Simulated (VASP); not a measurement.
# CsCmO2 (R-3m) in VASP: further runs

Runs on CsCmO2. Level: PBE. Tasks: single point.

Program: VASP 6.6.1. These are calculated values, not measurements. Logs are shortened: lines on timing, memory, paths and dates and some standing lists are left out, and cuts for length are marked.

## (1) The cell of the first run

It takes space group R-3m (No. 166, trigonal). The conventional cell has a = 3.671 Å, b = 3.671 Å, c = 20.796 Å, α = 90.00°, β = 90.00°, γ = 120.00°. Cs (site symmetry -3m) has 6 O at 3.13 Å and 6 Cs at 3.67 Å and 6 Cm at 4.06 Å within 4.1 Å. Cm (site symmetry -3m) has 6 O at 2.42 Å within 3.2 Å. O (site symmetry 3m) has 3 Cm at 2.42 Å and 3 Cs at 3.13 Å and 3 O at 3.16 Å within 3.2 Å.

## (2) Single point, PBE, collinear spin

INCAR

```
SYSTEM = CsCmO2
ALGO = Normal ; EDIFF = 1E-6
ENCUT = 520 ; GGA = PE
ISIF = 2 ; ISMEAR = 0
ISPIN = 2 ; LASPH = .True.
LCHARG = .True. ; LELF = .True.
LMAXMIX = 6 ; LORBIT = 11
LREAL = .False. ; LVHAR = .True.
LWAVE = .False. ; MAGMOM = 0 7.01 0 0
NBANDS = 32 ; NELM = 150
PREC = Accurate ; SIGMA = 0.05
```

KPOINTS

```
k-points
0
Gamma
  8 8 8
  0 0 0
```

POSCAR

```
CsCmO2
1.0
    1.8355701010      1.0597668919      6.9319947067
   -1.8355701010      1.0597668919      6.9319947067
    0.0000000000     -2.1195337838      6.9319947067
Cs Cm O
1 1 2
Direct
    0.5000000000      0.5000000000      0.5000000000
    0.0000000000      0.0000000000      0.0000000000
    0.2770917989      0.2770917989      0.2770917989
    0.7229082011      0.7229082011      0.7229082011
```

Potentials or basis: VASP PAW PBE potentials, release 64 (Cs_sv, Cm, O).

Command:

```
$ cat potpaw_PBE.64/Cs_sv/POTCAR potpaw_PBE.64/Cm/POTCAR potpaw_PBE.64/O/POTCAR > POTCAR
$ mpirun -np 1 vasp_std > vasp.out
```

OUTCAR:

```text
SYSTEM = CsCmO2
   EDIFF = 1E-6
   ENCUT = 520
   GGA = PE
   ISIF = 2
   ISMEAR = 0
   ISPIN = 2
   LASPH = .True.
   LORBIT = 11
   LREAL = .False.
   NELM = 150
   PREC = Accurate

 ion  position               nearest neighbor table
   1  0.500  0.500  0.500-
   2  0.000  0.000  0.000-   4 2.42   3 2.42   4 2.42   4 2.42   3 2.42   3 2.42
   3  0.277  0.277  0.277-   2 2.42   2 2.42   2 2.42
   4  0.723  0.723  0.723-   2 2.42   2 2.42   2 2.42

  LATTYP: Found a trigonal (rhomboedric) cell.
 ALAT       =     7.2487912147
 COS(alpha) =     0.8717549050

  Lattice vectors:

 A1 = (   1.8355701010,   1.0597668919,   6.9319947067)
 A2 = (  -1.8355701010,   1.0597668919,   6.9319947067)
 A3 = (   0.0000000000,  -2.1195337838,   6.9319947067)

Analysis of symmetry for initial positions (statically):
=====================================================================
 Subroutine PRICEL returns:
 Original cell was already a primitive cell.

 Routine SETGRP: Setting up the symmetry group for a
 trigonal (rhombohedral) supercell.

 Subroutine GETGRP returns: Found 12 space group operations
 (whereof 12 operations were pure point group operations)
 out of a pool of 12 trial point group operations.

The static configuration has the point symmetry D_3d.

Analysis of symmetry for dynamics (positions and initial velocities):
=====================================================================
 Subroutine PRICEL returns:
 Original cell was already a primitive cell.

 Routine SETGRP: Setting up the symmetry group for a
 trigonal (rhombohedral) supercell.

 Subroutine GETGRP returns: Found 12 space group operations
 (whereof 12 operations were pure point group operations)
 out of a pool of 12 trial point group operations.

The dynamic configuration has the point symmetry D_3d.

Analysis of structural, dynamic, and magnetic symmetry:
=====================================================================
 Subroutine PRICEL returns:
 Original cell was already a primitive cell.

 Routine SETGRP: Setting up the symmetry group for a
 trigonal (rhombohedral) supercell.

 Subroutine GETGRP returns: Found 12 space group operations
 (whereof 12 operations were pure point group operations)
 out of a pool of 12 trial point group operations.

The overall configuration has the point symmetry D_3d.

 Subroutine INISYM returns: Found 12 space group operations
 (whereof 12 operations are pure point group operations),
 and found     1 'primitive' translations

----------------------------------------------------------------------------------------

                                     Primitive cell

  volume of cell :      80.9079

  direct lattice vectors                    reciprocal lattice vectors
     1.835570101  1.059766892  6.931994707     0.272394936  0.157267290  0.048086207
    -1.835570101  1.059766892  6.931994707    -0.272394936  0.157267290  0.048086207
     0.000000000 -2.119533784  6.931994707     0.000000000 -0.314534579  0.048086207

  length of vectors
     7.248791215  7.248791215  7.248791215     0.318189071  0.318189071  0.318189071

  position of ions in fractional coordinates (direct lattice)
     0.500000000  0.500000000  0.500000000
     0.000000000  0.000000000  0.000000000
     0.277091799  0.277091799  0.277091799
     0.722908201  0.722908201  0.722908201

  ion indices of the primitive-cell ions
   primitive index   ion index
                 1           1
                 2           2
                 3           3
                 4           4

----------------------------------------------------------------------------------------

 KPOINTS: k-points

Automatic generation of k-mesh.
 Grid dimensions read from file:
 generate k-points for:    8    8    8

 Generating k-lattice:

  Cartesian coordinates                     Fractional coordinates (reciprocal lattice)
     0.034049367  0.019658411  0.006010776     0.125000000 -0.000000000  0.000000000
    -0.034049367  0.019658411  0.006010776    -0.000000000  0.125000000  0.000000000
     0.000000000 -0.039316822  0.006010776     0.000000000  0.000000000  0.125000000

  Length of vectors
     0.039773634  0.039773634  0.039773634

  Shift w.r.t. Gamma in fractional coordinates (k-lattice)
     0.000000000  0.000000000  0.000000000

 Subroutine IBZKPT returns following result:
 ===========================================

 Found     65 irreducible k-points:

 Following reciprocal coordinates:
            Coordinates               Weight
  0.000000  0.000000  0.000000      1.000000
  0.125000  0.000000  0.000000      6.000000
  0.250000  0.000000  0.000000      6.000000
  0.375000  0.000000  0.000000      6.000000
  0.500000  0.000000  0.000000      3.000000
  0.125000  0.125000  0.000000      6.000000
[... 16 lines left out ...]
  0.250000  0.125000  0.125000      6.000000
  0.375000  0.125000  0.125000      6.000000
 [... further k-points ...]
   k-points           NKPTS =     65   k-points in BZ     NKDIM =     65   number of bands    NBANDS=     32
   number of dos      NEDOS =    301   number of ions     NIONS =      4
   total plane-waves  NPLWV = 157464
   dimension x,y,z NGX =    54 NGY =   54 NGZ =   54
   dimension x,y,z NGXF=   108 NGYF=  108 NGZF=  108
   ions per type =               1   1   2
   NGX,Y,Z   is equivalent  to a cutoff of  12.38, 12.38, 12.38 a.u.
   NGXF,Y,Z  is equivalent  to a cutoff of  24.77, 24.77, 24.77 a.u.
 SYSTEM =  CsCmO2
   PREC   = accura    normal or accurate (medium, high low for compatibility)
   ISTART =      0    job   : 0-new  1-cont  2-samecut
   ICHARG =      2    charge: 1-file 2-atom 10-const
   ISPIN  =      2    spin polarized calculation?
   LNONCOLLINEAR =      F non collinear calculations
   LSORBIT =      F    spin-orbit coupling
   LASPH  =      T    aspherical Exc in radial PAW
   ENCUT  =  520.0 eV  38.22 Ry    6.18 a.u.  13.48 13.48 13.48*2*pi/ulx,y,z
   NELM   =    150;   NELMIN=  2; NELMDL= -5     # of ELM steps
   EDIFF  = 0.1E-05   stopping-criterion for ELM
   LREAL  =      F    real-space projection
   EDIFFG = 0.1E-04   stopping-criterion for IOM
   NSW    =      0    number of steps for IOM
   IBRION =     -1    ionic relax: 0-MD 1-quasi-New 2-CG
   NFREE  =      0    steps in history (QN), initial steepest desc. (CG)
   ISIF   =      2    stress and relaxation
   ISYM   =      2    0-nonsym 1-usesym 2-fastsym
   POTIM  = 0.5000    time-step for ionic-motion
   TEBEG  =    0.0;   TEEND  =   0.0 temperature during run
   PSTRESS=    0.0 pullay stress
   NELECT =      39.0000    total number of electrons
   NUPDOWN=      -1.0000    fix difference up-down
   EMIN   =  10.00;   EMAX   =-10.00  energy-range for DOS
   EFERMI =   0.00;   METHOD = LEGACY
   ISMEAR =     0;   SIGMA  =   0.05  broadening in eV -4-tet -1-fermi 0-gaus
   EFERMI_NEDOS =   21; number of points for ismear=-14 and -15
   IALGO  =     38    algorithm
   IMIX   =      4    mixing-type and parameters
     AMIX     =   0.40;   BMIX     =  1.00
     AMIX_MAG =   1.60;   BMIX_MAG =  1.00
  volume/ion in A,a.u.               =      20.23       136.50
  Fermi-wavevector in a.u.,A,eV,Ry     =   1.283609  2.425669 22.417669  1.647652
  Thomas-Fermi vector in A             =   2.415852
   LORBIT       =     11    0 simple, 1 ext, 2 COOP (PROOUT), +10 PAW based schemes
   GGA     = PE    functional components
   LHFCALC =     F    Hartree Fock is set to
   AEXX    =    0.0000 exact exchange contribution
   IVDW    =     0    specifies the selected vdW correction
   LEPSILON=     F    determine dielectric tensor
   LRPA    =     F    only Hartree local field effects (RPA)
 spin polarized calculation
 Gauss-broadening in eV      SIGMA  =   0.05
  energy-cutoff  :      520.00
  volume of cell :       80.91
 maximum number of plane-waves:      2194
 NGX is ok and might be reduce to    54
   NGX = 27   NGY = 27   NGZ = 27

 number of electron      39.0000001 magnetization       6.9999966

 Free energy of the ion-electron system (eV)
  ---------------------------------------------------
  ext. energy  EPLUGINS =         0.00000000
  ---------------------------------------------------
  free energy    TOTEN  =       -38.08777727 eV

  energy without entropy =      -38.08777727  energy(sigma->0) =      -38.08777727

 E-fermi :   6.0253     XC(G=0): -10.1708

 val. band max:        5.7682019842   @ k =   0.0000   0.0000   0.0000
 cond. band min:       6.6205282635   @ k =   0.5000   0.5000   0.0000
 fundamental gap:      0.8523262793
 Fermi energy:         6.0252571804

 spin component 1

 k-point     1 :       0.0000    0.0000    0.0000
  band No.  band energies     occupation
      1     -44.9659      1.00000
      2     -17.0926      1.00000
      3     -15.5245      1.00000
      4     -14.5213      1.00000
      5     -14.5213      1.00000
      6     -11.5572      1.00000
[... 23 lines left out ...]
     30      11.0370      0.00000
     31      12.4251      0.00000

 k-point     2 :       0.1250    0.0000    0.0000
  band No.  band energies     occupation
      1     -44.9619      1.00000
      2     -17.0296      1.00000
      3     -15.4630      1.00000
      4     -14.7798      1.00000
      5     -14.5502      1.00000
      6     -11.3009      1.00000
[... 23 lines left out ...]
     30      11.4575      0.00000
     31      12.3002      0.00000

 k-point     3 :       0.2500    0.0000    0.0000
  band No.  band energies     occupation
      1     -44.9525      1.00000
      2     -16.8704      1.00000
      3     -15.3770      1.00000
      4     -15.2024      1.00000
      5     -14.6189      1.00000
      6     -11.0169      1.00000
[... 703 lines left out ...]
     30      11.3600      0.00000
     31      11.9622      0.00000

 k-point    24 :       0.3750    0.1250    0.1250
  band No.  band energies     occupation
      1     -44.9525      1.00000
      2     -16.8727      1.00000
      3     -15.3782      1.00000
      4     -15.1967      1.00000
      5     -14.6189      1.00000
      6     -11.0081      1.00000
[... 23 lines left out ...]
     30      11.6424      0.00000
     31      12.6284      0.00000

 [... further k-points ...]

 spin component 2

 k-point     1 :       0.0000    0.0000    0.0000
  band No.  band energies     occupation
      1     -41.2604      1.00000
      2     -17.0828      1.00000
      3     -13.5602      1.00000
      4     -11.8097      1.00000
      5     -11.8097      1.00000
      6     -11.5020      1.00000
[... 23 lines left out ...]
     30      11.7473      0.00000
     31      12.9425      0.00000

 k-point     2 :       0.1250    0.0000    0.0000
  band No.  band energies     occupation
      1     -41.2551      1.00000
      2     -17.0192      1.00000
      3     -13.4641      1.00000
      4     -12.5504      1.00000
      5     -11.8474      1.00000
      6     -10.7868      1.00000
[... 23 lines left out ...]
     30      11.9508      0.00000
     31      12.5649      0.00000

 k-point     3 :       0.2500    0.0000    0.0000
  band No.  band energies     occupation
      1     -41.2425      1.00000
      2     -16.8585      1.00000
      3     -13.4111      1.00000
      4     -13.0576      1.00000
      5     -11.9369      1.00000
      6     -10.5120      1.00000
[... 703 lines left out ...]
     30      11.8631      0.00000
     31      12.2706      0.00000

 k-point    24 :       0.3750    0.1250    0.1250
  band No.  band energies     occupation
      1     -41.2425      1.00000
      2     -16.8594      1.00000
      3     -13.4175      1.00000
      4     -13.0464      1.00000
      5     -11.9369      1.00000
      6     -10.5061      1.00000
[... 23 lines left out ...]
     30      12.2961      0.00000
     31      12.7940      0.00000

 [... further k-points ...]

 [bands above 31 left out]

------------------------ aborting loop because EDIFF is reached ----------------------------------------

  FORCE on cell =-STRESS in cart. coord.  units (eV):
  Direction    XX          YY          ZZ          XY          YZ          ZX
  --------------------------------------------------------------------------------------
  -------------------------------------------------------------------------------------
  Total       -0.0782005     -0.0782005      0.0024908      0.0000000      0.0000000     -0.0000000
  in kB       -1.5485647     -1.5485647      0.0493235      0.0000000      0.0000000     -0.0000000
  external PRESSURE =      -1.0159353 kB  Pullay stress =       0.0000000 kB

 VOLUME and BASIS-vectors are now :
 -----------------------------------------------------------------------------
  energy-cutoff  :      520.00
  volume of cell :       80.91
      direct lattice vectors                 reciprocal lattice vectors
     1.835570101  1.059766892  6.931994707     0.272394936  0.157267290  0.048086207
    -1.835570101  1.059766892  6.931994707    -0.272394936  0.157267290  0.048086207
     0.000000000 -2.119533784  6.931994707     0.000000000 -0.314534579  0.048086207

 POSITION                                       TOTAL-FORCE (eV/Angst)
 -----------------------------------------------------------------------------------
      0.00000      0.00000     10.39799         0.000000     -0.000000     -0.000000
      0.00000      0.00000      0.00000         0.000000      0.000000     -0.000000
      0.00000      0.00000      5.76240         0.000000      0.000000      0.013738
      0.00000      0.00000     15.03359         0.000000      0.000000     -0.013738
 -----------------------------------------------------------------------------------
    total drift:                                0.000000      0.000000      0.000000

  FREE ENERGIE OF THE ION-ELECTRON SYSTEM (eV)
  ---------------------------------------------------
  free  energy   TOTEN  =       -38.0877772685 eV

  energy  without entropy=      -38.0877772685  energy(sigma->0) =      -38.08777727

 total charge

# of ion       s       p       d       f       tot
--------------------------------------------------
    1        1.839   4.703   0.066   0.000   6.608
    2        2.141   6.318   0.660   7.095  16.213
    3        1.560   3.400   0.000   0.000   4.960
    4        1.560   3.400   0.000   0.000   4.960
--------------------------------------------------
tot          7.099  17.820   0.726   7.095  32.740

 magnetization (x)

# of ion       s       p       d       f       tot
--------------------------------------------------
    1        0.001   0.003   0.006   0.000   0.010
    2        0.020  -0.096   0.087   6.687   6.698
    3       -0.000  -0.002   0.000   0.000  -0.002
    4       -0.000  -0.002   0.000   0.000  -0.002
--------------------------------------------------
tot          0.021  -0.096   0.093   6.687   6.704
```

Run time: 16 min. Hardware: 1 thread of AMD EPYC 9R45 (Zen 5), shared host; peak memory 0.69 GiB.

Results:

| Quantity | Value |
| --- | --- |
| Free energy | -38.0878 eV |
| Pressure | -0.1 GPa |
| Largest force | 0.014 eV/Å |
| Band gap on the k mesh | 0.85 eV (least direct gap 1.14 eV) |
| Net moment | 7.00 μB per cell |
| Site moments | Cs +0.01; Cm +6.70; O -0.00 μB |
| Valence electrons inside the program's atomic spheres | Cs 6.61; Cm 16.21; O 4.96 |

Forces in eV/Å, atoms in the order of the input:
```
Cs   0.000  0.000  0.000
Cm   0.000  0.000  0.000
O    0.000  0.000  0.014
O    0.000  0.000 -0.014
```

Caveat: the magnetic or orbital state may not be the lowest; spin-orbit coupling is left out, which moves the levels of the heavy elements. A k mesh can miss the band edges.

(Continued in part 2 of 2.)
